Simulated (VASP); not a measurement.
# WSe2 in VASP: single point with PBEsol

Aim: the single point of WSe2 with PBEsol.

All numbers are computed with VASP 6.6.1; they aren't measurements. Logs are shortened: lines on timing, memory, paths and dates and some standing lists are left out, and cuts for length are marked.

**1. The cell of the first run**

The cell holds a slab with vacuum, 3 atoms: a = 3.318 Å, b = 3.318 Å, c = 16.658 Å, α = 90.00°, β = 90.00°, γ = 120.00°.

**2. Single point, PBEsol**

File INCAR:

```
  ALGO = Normal
  EDIFF = 1E-6
  ENCUT = 500
  GGA = PS
  GGA_COMPAT = False
  ISIF = 2
  ISMEAR = 0
  LASPH = True
  LCHARG = False
  LREAL = False
  LWAVE = False
  NBANDS = 20
  NELM = 120
  PREC = Accurate
  SIGMA = 0.05
```

File KPOINTS:

```
k-points
0
Gamma
  12 12 2
```

File POSCAR:

```
WSe2
1.0
    3.3179375931      0.0000000000      0.0000000000
   -1.6589687966      2.8734182438      0.0000000000
    0.0000000000      0.0000000000     16.6581424200
W Se
1 2
Direct
    0.0000000000      0.0000000000      0.0000000000
    0.3333333333      0.6666666667      0.0997865200
    0.3333333333      0.6666666667      0.9002134800
```

Potentials or basis: VASP PAW PBE potentials, release 64 (W_sv, Se).

Launch:

```
$ cat potpaw_PBE.64/W_sv/POTCAR potpaw_PBE.64/Se/POTCAR > POTCAR
$ mpirun -np 1 vasp_std > vasp.out
```

OUTCAR:

```text
EDIFF = 1E-6
   ENCUT = 500
   GGA = PS
   ISIF = 2
   ISMEAR = 0
   LASPH = True
   LREAL = False
   NELM = 120
   PREC = Accurate

 ion  position               nearest neighbor table
   1  0.000  0.000  0.000-   2 2.54   3 2.54   2 2.54   3 2.54   2 2.54   3 2.54
   2  0.333  0.667  0.100-   1 2.54   1 2.54   1 2.54
   3  0.333  0.667  0.900-   1 2.54   1 2.54   1 2.54

  LATTYP: Found a hexagonal cell.
 ALAT       =     3.3179375931
 C/A-ratio  =     5.0206316281

  Lattice vectors:

 A1 = (   3.3179375931,   0.0000000000,   0.0000000000)
 A2 = (  -1.6589687966,   2.8734182438,   0.0000000000)
 A3 = (   0.0000000000,   0.0000000000,  16.6581424200)

Analysis of symmetry for initial positions (statically):
=====================================================================
 Subroutine PRICEL returns:
 Original cell was already a primitive cell.

 Routine SETGRP: Setting up the symmetry group for a
 hexagonal supercell.

 Subroutine GETGRP returns: Found 12 space group operations
 (whereof 12 operations were pure point group operations)
 out of a pool of 24 trial point group operations.

The static configuration has the point symmetry D_3h.

Analysis of symmetry for dynamics (positions and initial velocities):
=====================================================================
 Subroutine PRICEL returns:
 Original cell was already a primitive cell.

 Routine SETGRP: Setting up the symmetry group for a
 hexagonal supercell.

 Subroutine GETGRP returns: Found 12 space group operations
 (whereof 12 operations were pure point group operations)
 out of a pool of 24 trial point group operations.

The dynamic configuration has the point symmetry D_3h.

 Subroutine INISYM returns: Found 12 space group operations
 (whereof 12 operations are pure point group operations),
 and found     1 'primitive' translations

----------------------------------------------------------------------------------------

                                     Primitive cell

  volume of cell :     158.8158

  direct lattice vectors                    reciprocal lattice vectors
     3.317937593  0.000000000  0.000000000     0.301392046  0.174008779  0.000000000
    -1.658968797  2.873418244  0.000000000     0.000000000  0.348017558  0.000000000
     0.000000000  0.000000000 16.658142420     0.000000000  0.000000000  0.060030703

  length of vectors
     3.317937593  3.317937593 16.658142420     0.348017558  0.348017558  0.060030703

  position of ions in fractional coordinates (direct lattice)
     0.000000000  0.000000000  0.000000000
     0.333333333  0.666666667  0.099786520
     0.333333333  0.666666667  0.900213480

  ion indices of the primitive-cell ions
   primitive index   ion index
                 1           1
                 2           2
                 3           3

----------------------------------------------------------------------------------------

 KPOINTS: k-points

Automatic generation of k-mesh.
 Grid dimensions read from file:
 generate k-points for:   12   12    2

 Generating k-lattice:

  Cartesian coordinates                     Fractional coordinates (reciprocal lattice)
     0.025116004  0.014500732  0.000000000     0.083333333  0.000000000  0.000000000
     0.000000000  0.029001463  0.000000000     0.000000000  0.083333333  0.000000000
     0.000000000  0.000000000  0.030015351     0.000000000  0.000000000  0.500000000

  Length of vectors
     0.029001463  0.029001463  0.030015351

  Shift w.r.t. Gamma in fractional coordinates (k-lattice)
     0.000000000  0.000000000  0.000000000

 Subroutine IBZKPT returns following result:
 ===========================================

 Found     38 irreducible k-points:

 Following reciprocal coordinates:
            Coordinates               Weight
  0.000000  0.000000  0.000000      1.000000
  0.083333  0.000000  0.000000      6.000000
  0.166667  0.000000  0.000000      6.000000
  0.250000  0.000000  0.000000      6.000000
  0.333333  0.000000  0.000000      6.000000
  0.416667  0.000000  0.000000      6.000000
[... 16 lines left out ...]
  0.250000  0.000000  0.500000      6.000000
  0.333333  0.000000  0.500000      6.000000
 [... further k-points ...]
   k-points           NKPTS =     38   k-points in BZ     NKDIM =     38   number of bands    NBANDS=     20
   number of dos      NEDOS =    301   number of ions     NIONS =      3
   total plane-waves  NPLWV =  72576
   dimension x,y,z NGX =    24 NGY =   24 NGZ =  126
   dimension x,y,z NGXF=    48 NGYF=   48 NGZF=  252
   ions per type =               1   2
   NGX,Y,Z   is equivalent  to a cutoff of  12.03, 12.03, 12.57 a.u.
   NGXF,Y,Z  is equivalent  to a cutoff of  24.05, 24.05, 25.15 a.u.
 SYSTEM =  unknown system
   PREC   = accura    normal or accurate (medium, high low for compatibility)
   ISTART =      0    job   : 0-new  1-cont  2-samecut
   ICHARG =      2    charge: 1-file 2-atom 10-const
   ISPIN  =      1    spin polarized calculation?
   LNONCOLLINEAR =      F non collinear calculations
   LSORBIT =      F    spin-orbit coupling
   LASPH  =      T    aspherical Exc in radial PAW
   ENCUT  =  500.0 eV  36.75 Ry    6.06 a.u.   6.05  6.05 30.37*2*pi/ulx,y,z
   NELM   =    120;   NELMIN=  2; NELMDL= -5     # of ELM steps
   EDIFF  = 0.1E-05   stopping-criterion for ELM
   LREAL  =      F    real-space projection
   EDIFFG = 0.1E-04   stopping-criterion for IOM
   NSW    =      0    number of steps for IOM
   IBRION =     -1    ionic relax: 0-MD 1-quasi-New 2-CG
   NFREE  =      0    steps in history (QN), initial steepest desc. (CG)
   ISIF   =      2    stress and relaxation
   ISYM   =      2    0-nonsym 1-usesym 2-fastsym
   POTIM  = 0.5000    time-step for ionic-motion
   TEBEG  =    0.0;   TEEND  =   0.0 temperature during run
   PSTRESS=    0.0 pullay stress
   NELECT =      26.0000    total number of electrons
   NUPDOWN=      -1.0000    fix difference up-down
   EMIN   =  10.00;   EMAX   =-10.00  energy-range for DOS
   EFERMI =   0.00;   METHOD = LEGACY
   ISMEAR =     0;   SIGMA  =   0.05  broadening in eV -4-tet -1-fermi 0-gaus
   EFERMI_NEDOS =   21; number of points for ismear=-14 and -15
   IALGO  =     38    algorithm
   IMIX   =      4    mixing-type and parameters
     AMIX     =   0.40;   BMIX     =  1.00
     AMIX_MAG =   1.60;   BMIX_MAG =  1.00
  volume/ion in A,a.u.               =      52.94       357.25
  Fermi-wavevector in a.u.,A,eV,Ry     =   0.895574  1.692389 10.912587  0.802053
  Thomas-Fermi vector in A             =   2.017923
   LORBIT       =      0    0 simple, 1 ext, 2 COOP (PROOUT), +10 PAW based schemes
   GGA     = PS    functional components
   LHFCALC =     F    Hartree Fock is set to
   AEXX    =    0.0000 exact exchange contribution
   IVDW    =     0    specifies the selected vdW correction
   LEPSILON=     F    determine dielectric tensor
   LRPA    =     F    only Hartree local field effects (RPA)
 non-spin polarized calculation
 Gauss-broadening in eV      SIGMA  =   0.05
  energy-cutoff  :      500.00
  volume of cell :      158.82
 maximum number of plane-waves:      4086
   NGX = 13   NGY = 13   NGZ = 61

 number of electron      25.9999992 magnetization

 Free energy of the ion-electron system (eV)
  ---------------------------------------------------
  ext. energy  EPLUGINS =         0.00000000
  ---------------------------------------------------
  free energy    TOTEN  =       -23.21865538 eV

  energy without entropy =      -23.21865538  energy(sigma->0) =      -23.21865538

 E-fermi :  -0.5332     XC(G=0):  -4.7838

 val. band max:       -0.9731510964   @ k =   0.3333   0.3333   0.5000
 cond. band min:       0.5429022655   @ k =   0.3333   0.3333   0.0000
 fundamental gap:      1.5160533619
 Fermi energy:        -0.5331942008

 k-point     1 :       0.0000    0.0000    0.0000
  band No.  band energies     occupation
      1     -74.9727      2.00000
      2     -39.2019      2.00000
      3     -39.0966      2.00000
      4     -39.0966      2.00000
      5     -15.7123      2.00000
      6     -14.4158      2.00000
[... 12 lines left out ...]
     19       4.1041      0.00000
     20       4.2188      0.00000

 k-point     2 :       0.0833    0.0000    0.0000
  band No.  band energies     occupation
      1     -74.9721      2.00000
      2     -39.1991      2.00000
      3     -39.1111      2.00000
      4     -39.1000      2.00000
      5     -15.6102      2.00000
      6     -14.3660      2.00000
[... 12 lines left out ...]
     19       4.2421      0.00000
     20       4.5590      0.00000

 k-point     3 :       0.1667    0.0000    0.0000
  band No.  band energies     occupation
      1     -74.9704      2.00000
      2     -39.1916      2.00000
      3     -39.1507      2.00000
      4     -39.1093      2.00000
      5     -15.3180      2.00000
      6     -14.2237      2.00000
[... 12 lines left out ...]
     19       4.6229      0.00000
     20       5.2708      0.00000

 k-point     4 :       0.2500    0.0000    0.0000
  band No.  band energies     occupation
      1     -74.9681      2.00000
      2     -39.2042      2.00000
      3     -39.1812      2.00000
      4     -39.1220      2.00000
      5     -14.8793      2.00000
      6     -14.0126      2.00000
[... 12 lines left out ...]
     19       5.1969      0.00000
     20       5.7310      0.00000

 k-point     5 :       0.3333    0.0000    0.0000
  band No.  band energies     occupation
      1     -74.9659      2.00000
      2     -39.2572      2.00000
      3     -39.1708      2.00000
      4     -39.1346      2.00000
      5     -14.3770      2.00000
      6     -13.7772      2.00000
[... 12 lines left out ...]
     19       5.5890      0.00000
     20       5.8134      0.00000

 k-point     6 :       0.4167    0.0000    0.0000
  band No.  band energies     occupation
      1     -74.9642      2.00000
      2     -39.2957      2.00000
      3     -39.1632      2.00000
      4     -39.1438      2.00000
      5     -13.9488      2.00000
      6     -13.5849      2.00000
[... 12 lines left out ...]
     19       5.9146      0.00000
     20       6.0485      0.00000

 k-point     7 :       0.5000    0.0000    0.0000
  band No.  band energies     occupation
      1     -74.9636      2.00000
      2     -39.3097      2.00000
      3     -39.1604      2.00000
      4     -39.1472      2.00000
      5     -13.7737      2.00000
      6     -13.5093      2.00000
[... 12 lines left out ...]
     19       6.0997      0.00000
     20       6.1615      0.00000
[... 277 lines left out ...]
 k-point    20 :       0.0000    0.0000    0.5000
  band No.  band energies     occupation
      1     -74.9727      2.00000
      2     -39.2019      2.00000
      3     -39.0966      2.00000
      4     -39.0966      2.00000
      5     -15.7123      2.00000
      6     -14.4158      2.00000
[... 12 lines left out ...]
     19       3.8067      0.00000
     20       4.5570      0.00000

 k-point    21 :       0.0833    0.0000    0.5000
  band No.  band energies     occupation
      1     -74.9721      2.00000
      2     -39.1991      2.00000
      3     -39.1111      2.00000
      4     -39.1000      2.00000
      5     -15.6103      2.00000
      6     -14.3660      2.00000
[... 12 lines left out ...]
     19       3.9415      0.00000
     20       4.8916      0.00000

 k-point    22 :       0.1667    0.0000    0.5000
  band No.  band energies     occupation
      1     -74.9704      2.00000
      2     -39.1916      2.00000
      3     -39.1507      2.00000
      4     -39.1093      2.00000
      5     -15.3180      2.00000
      6     -14.2237      2.00000
[... 12 lines left out ...]
     19       4.3246      0.00000
     20       5.7430      0.00000

 k-point    23 :       0.2500    0.0000    0.5000
  band No.  band energies     occupation
      1     -74.9681      2.00000
      2     -39.2042      2.00000
      3     -39.1812      2.00000
      4     -39.1220      2.00000
      5     -14.8793      2.00000
      6     -14.0126      2.00000
[... 12 lines left out ...]
     19       4.9274      0.00000
     20       6.1086      0.00000

 k-point    24 :       0.3333    0.0000    0.5000
  band No.  band energies     occupation
      1     -74.9659      2.00000
      2     -39.2572      2.00000
      3     -39.1708      2.00000
      4     -39.1346      2.00000
      5     -14.3770      2.00000
      6     -13.7772      2.00000
[... 12 lines left out ...]
     19       5.6564      0.00000
     20       5.6805      0.00000

 [... further k-points ...]

------------------------ aborting loop because EDIFF is reached ----------------------------------------

  FORCE on cell =-STRESS in cart. coord.  units (eV):
  Direction    XX          YY          ZZ          XY          YZ          ZX
  --------------------------------------------------------------------------------------
  -------------------------------------------------------------------------------------
  Total       -1.2757715     -1.2757715     -0.2566990      0.0000000      0.0000000     -0.0000000
  in kB      -12.8703353    -12.8703353     -2.5896507      0.0000000      0.0000000     -0.0000000
  external PRESSURE =      -9.4434404 kB  Pullay stress =       0.0000000 kB

 VOLUME and BASIS-vectors are now :
 -----------------------------------------------------------------------------
  energy-cutoff  :      500.00
  volume of cell :      158.82
      direct lattice vectors                 reciprocal lattice vectors
     3.317937593  0.000000000  0.000000000     0.301392046  0.174008779  0.000000000
    -1.658968797  2.873418244  0.000000000     0.000000000  0.348017558  0.000000000
     0.000000000  0.000000000 16.658142420     0.000000000  0.000000000  0.060030703

 POSITION                                       TOTAL-FORCE (eV/Angst)
 -----------------------------------------------------------------------------------
      0.00000      0.00000      0.00000         0.000000     -0.000000      0.000000
     -0.00000      1.91561      1.66226         0.000000      0.000000     -0.072857
     -0.00000      1.91561     14.99588        -0.000000      0.000000      0.072857
 -----------------------------------------------------------------------------------
    total drift:                                0.000000     -0.000000     -0.000000

  FREE ENERGIE OF THE ION-ELECTRON SYSTEM (eV)
  ---------------------------------------------------
  free  energy   TOTEN  =       -23.2186553817 eV

  energy  without entropy=      -23.2186553817  energy(sigma->0) =      -23.21865538
```

Run time: 2.3 min. Hardware: 1 thread of Intel Xeon 8481C, shared host; peak memory 0.31 GiB.

What came out:

```yaml
Free_energy: -23.2187 eV
Largest_force: 0.073 eV/Å
Band_gap_on_the_k_mesh: 1.52 eV
```

Forces in eV/Å, atoms in the order of the input:
```
W    0.000  0.000  0.000
Se   0.000  0.000 -0.073
Se   0.000  0.000  0.073
```

Caveat: there is no dipole correction, which matters where the two faces differ; the PAW data sets were made with another functional, which shifts forces and pressure a little; spin-orbit coupling is left out, which moves the levels of the heavy elements.
